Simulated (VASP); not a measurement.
# HfSiW3 (R-3m) in VASP: single point with PBE

Aim: the single point of HfSiW3 with PBE.

All numbers are computed with VASP 6.6.1; they aren't measurements. Logs are shortened: lines on timing, memory, paths and dates and some standing lists are left out, and cuts for length are marked.

**1. The cell of the first run**

Symmetry: R-3m, No. 166, trigonal system. The conventional cell has a = 6.170 Å, b = 6.170 Å, c = 8.514 Å, α = 90.00°, β = 90.00°, γ = 120.00°. Within 4.3 Å of Hf (site symmetry -3m) lie 12 W at 3.08 to 3.35 Å and 8 Si at 3.83 to 4.26 Å. Si (site symmetry -3m) has 6 W at 2.28 Å within 3.0 Å. W (site symmetry 2/m) has 2 Si at 2.28 Å and 2 Hf at 3.08 Å and 4 W at 3.08 Å within 3.1 Å.

The cell was generated, and may not be a known phase.

**2. Single point, PBE**

Contents of INCAR:

```
  ALGO = Normal
  EDIFF = 1E-6
  ENCUT = 500
  GGA = PE
  GGA_COMPAT = False
  ISIF = 2
  ISMEAR = 0
  LASPH = True
  LCHARG = False
  LREAL = False
  LWAVE = False
  NBANDS = 36
  NELM = 120
  PREC = Accurate
  SIGMA = 0.2
```

Contents of KPOINTS:

```
k-points
0
Gamma
  4 4 4
```

Contents of POSCAR:

```
HfSiW3
1.0
    3.0848753376      1.7810536066      2.8380476045
   -3.0848753376      1.7810536066      2.8380476045
    0.0000000000     -3.5621072132      2.8380476045
Hf Si W
1 1 3
Direct
    0.0000000000      0.0000000000      0.0000000000
    0.5000000000      0.5000000000      0.5000000000
    0.5000000000      0.5000000000      0.0000000000
    0.0000000000      0.5000000000      0.5000000000
    0.5000000000      0.0000000000      0.5000000000
```

Potentials or basis: VASP PAW PBE potentials, release 64 (Hf_pv, Si, W_sv).

Command:

```
$ cat potpaw_PBE.64/Hf_pv/POTCAR potpaw_PBE.64/Si/POTCAR potpaw_PBE.64/W_sv/POTCAR > POTCAR
$ mpirun -np 1 vasp_std > vasp.out
```

OUTCAR:

```text
EDIFF = 1E-6
   ENCUT = 500
   GGA = PE
   ISIF = 2
   ISMEAR = 0
   LASPH = True
   LREAL = False
   NELM = 120
   PREC = Accurate

 ion  position               nearest neighbor table
   1  0.000  0.000  0.000-   3 3.08   3 3.08   4 3.08   4 3.08   5 3.08   5 3.08   4 3.35   4 3.35
                             5 3.35   5 3.35   3 3.35   3 3.35
   2  0.500  0.500  0.500-   4 2.28   5 2.28   5 2.28   4 2.28   3 2.28   3 2.28
   3  0.500  0.500  0.000-   2 2.28   2 2.28   1 3.08   1 3.08   4 3.08   5 3.08   5 3.08   4 3.08
                             5 3.35   5 3.35   4 3.35   4 3.35   1 3.35   1 3.35
   4  0.000  0.500  0.500-   2 2.28   2 2.28   5 3.08   5 3.08   1 3.08   3 3.08   3 3.08   1 3.08
                             1 3.35   3 3.35   1 3.35   3 3.35   5 3.35   5 3.35
   5  0.500  0.000  0.500-   2 2.28   2 2.28   4 3.08   4 3.08   3 3.08   3 3.08   1 3.08   1 3.08
                             3 3.35   3 3.35   1 3.35   1 3.35   4 3.35   4 3.35

  LATTYP: Found a trigonal (rhomboedric) cell.
 ALAT       =     4.5544617688
 COS(alpha) =     0.0824471025

  Lattice vectors:

 A1 = (   3.0848753376,   1.7810536066,   2.8380476045)
 A2 = (  -3.0848753376,   1.7810536066,   2.8380476045)
 A3 = (   0.0000000000,  -3.5621072132,   2.8380476045)

Analysis of symmetry for initial positions (statically):
=====================================================================
 Subroutine PRICEL returns:
 Original cell was already a primitive cell.

 Routine SETGRP: Setting up the symmetry group for a
 trigonal (rhombohedral) supercell.

 Subroutine GETGRP returns: Found 12 space group operations
 (whereof 12 operations were pure point group operations)
 out of a pool of 12 trial point group operations.

The static configuration has the point symmetry D_3d.

Analysis of symmetry for dynamics (positions and initial velocities):
=====================================================================
 Subroutine PRICEL returns:
 Original cell was already a primitive cell.

 Routine SETGRP: Setting up the symmetry group for a
 trigonal (rhombohedral) supercell.

 Subroutine GETGRP returns: Found 12 space group operations
 (whereof 12 operations were pure point group operations)
 out of a pool of 12 trial point group operations.

The dynamic configuration has the point symmetry D_3d.

 Subroutine INISYM returns: Found 12 space group operations
 (whereof 12 operations are pure point group operations),
 and found     1 'primitive' translations

----------------------------------------------------------------------------------------

[... 90 lines left out ...]
   IBRION =     -1    ionic relax: 0-MD 1-quasi-New 2-CG
   NFREE  =      0    steps in history (QN), initial steepest desc. (CG)
   ISIF   =      2    stress and relaxation
   ISYM   =      2    0-nonsym 1-usesym 2-fastsym
   POTIM  = 0.5000    time-step for ionic-motion
   TEBEG  =    0.0;   TEEND  =   0.0 temperature during run
   PSTRESS=    0.0 pullay stress
   NELECT =      56.0000    total number of electrons
   NUPDOWN=      -1.0000    fix difference up-down
   EMIN   =  10.00;   EMAX   =-10.00  energy-range for DOS
   EFERMI =   0.00;   METHOD = LEGACY
   ISMEAR =     0;   SIGMA  =   0.20  broadening in eV -4-tet -1-fermi 0-gaus
   EFERMI_NEDOS =   21; number of points for ismear=-14 and -15
   IALGO  =     38    algorithm
   IMIX   =      4    mixing-type and parameters
     AMIX     =   0.40;   BMIX     =  1.00
     AMIX_MAG =   1.60;   BMIX_MAG =  1.00
  volume/ion in A,a.u.               =      18.71       126.27
  Fermi-wavevector in a.u.,A,eV,Ry     =   1.379671  2.607201 25.898597  1.903493
  Thomas-Fermi vector in A             =   2.504619
   LORBIT       =      0    0 simple, 1 ext, 2 COOP (PROOUT), +10 PAW based schemes
   GGA     = PE    functional components
   LHFCALC =     F    Hartree Fock is set to
   AEXX    =    0.0000 exact exchange contribution
   IVDW    =     0    specifies the selected vdW correction
   LEPSILON=     F    determine dielectric tensor
   LRPA    =     F    only Hartree local field effects (RPA)
 non-spin polarized calculation
 Gauss-broadening in eV      SIGMA  =   0.20
  energy-cutoff  :      500.00
  volume of cell :       93.56
 maximum number of plane-waves:      2395
 NGX is ok and might be reduce to    36

 number of electron      55.9999985 magnetization

 Free energy of the ion-electron system (eV)
  ---------------------------------------------------
  ext. energy  EPLUGINS =         0.00000000
  ---------------------------------------------------
  free energy    TOTEN  =       -49.79829336 eV

  energy without entropy =      -49.70444889  energy(sigma->0) =      -49.75137112

 E-fermi :   7.6704     XC(G=0): -11.9726

 val. band max:        7.6436435037   @ k =   0.5000   0.5000   0.0000
 cond. band min:       7.7440104793   @ k =   0.2500   0.0000   0.0000
 fundamental gap:      0.1003669756
 Fermi energy:         7.6704355428

 k-point     1 :       0.0000    0.0000    0.0000
  band No.  band energies     occupation
      1     -66.1516      2.00000
      2     -66.1265      2.00000
      3     -66.1265      2.00000
      4     -30.5819      2.00000
      5     -30.5353      2.00000
      6     -30.5353      2.00000
[... 496 lines left out ...]
     35      11.3052      0.00000
     36      11.5391      0.00000

------------------------ aborting loop because EDIFF is reached ----------------------------------------

  FORCE on cell =-STRESS in cart. coord.  units (eV):
  Direction    XX          YY          ZZ          XY          YZ          ZX
  --------------------------------------------------------------------------------------
  -------------------------------------------------------------------------------------
  Total       -0.1137142     -0.1137142     -0.0170118      0.0000000      0.0000000      0.0000000
  in kB       -1.9473311     -1.9473311     -0.2913238      0.0000000      0.0000000      0.0000000
  external PRESSURE =      -1.3953287 kB  Pullay stress =       0.0000000 kB

 VOLUME and BASIS-vectors are now :
 -----------------------------------------------------------------------------
  energy-cutoff  :      500.00
  volume of cell :       93.56
      direct lattice vectors                 reciprocal lattice vectors
     3.084875338  1.781053607  2.838047604     0.162081104  0.093577569  0.117451636
    -3.084875338  1.781053607  2.838047604    -0.162081104  0.093577569  0.117451636
     0.000000000 -3.562107213  2.838047604     0.000000000 -0.187155138  0.117451636

 POSITION                                       TOTAL-FORCE (eV/Angst)
 -----------------------------------------------------------------------------------
      0.00000      0.00000      0.00000        -0.000000     -0.000000      0.000000
      0.00000      0.00000      4.25707        -0.000000     -0.000000      0.000000
      0.00000      1.78105      2.83805         0.000000     -0.000000      0.000000
     -1.54244     -0.89053      2.83805        -0.000000      0.000000      0.000000
      1.54244     -0.89053      2.83805         0.000000     -0.000000     -0.000000
 -----------------------------------------------------------------------------------
    total drift:                               -0.000000     -0.000000      0.000000

  FREE ENERGIE OF THE ION-ELECTRON SYSTEM (eV)
  ---------------------------------------------------
  free  energy   TOTEN  =       -49.7982933555 eV

  energy  without entropy=      -49.7044488926  energy(sigma->0) =      -49.75137112
```

stdout:

```text
POSCAR found type information on POSCAR HfSiW
 POSCAR found :  3 types and       5 ions
 scaLAPACK will be used
 LDA part: xc-table for (Slater+PW92), standard interpolation
 POSCAR, INCAR and KPOINTS ok, starting setup
 FFT: planning ... GRIDC
 FFT: planning ... GRID_SOFT
 FFT: planning ... GRID
 WAVECAR not read
 entering main loop
```

It took 57 s on 1 thread of Intel Xeon 8481C, shared host; peak memory 0.22 GiB.

What came out:

* Free energy: -49.7983 eV
* Pressure: -0.1 GPa
* Band gap on the k mesh: zero (bands 28 and 29 overlap by 0.38 eV)

Levels at points of the mesh, in eV from the Fermi level:
| k point | band 26 | band 27 | band 28 | band 29 | band 30 | band 31 |
| --- | --- | --- | --- | --- | --- | --- |
| (0.00, 0.00, 0.00) | -0.83 | -0.12 | -0.12 | 0.36 | 0.36 | 2.74 |
| (0.50, 0.00, 0.00) | -1.33 | -0.29 | 0.19 | 0.38 | 0.71 | 1.17 |
| (0.50, 0.50, 0.00) | -1.36 | -0.95 | -0.28 | -0.03 | 0.43 | 0.90 |
| (0.50, 0.50, 0.50) | -0.56 | -0.05 | 0.14 | 0.14 | 0.53 | 0.53 |

Caveat: spin-orbit coupling is left out, which moves the levels of the heavy elements.

The gap in the log of VASP goes by the Fermi energy; the results here count the filled bands.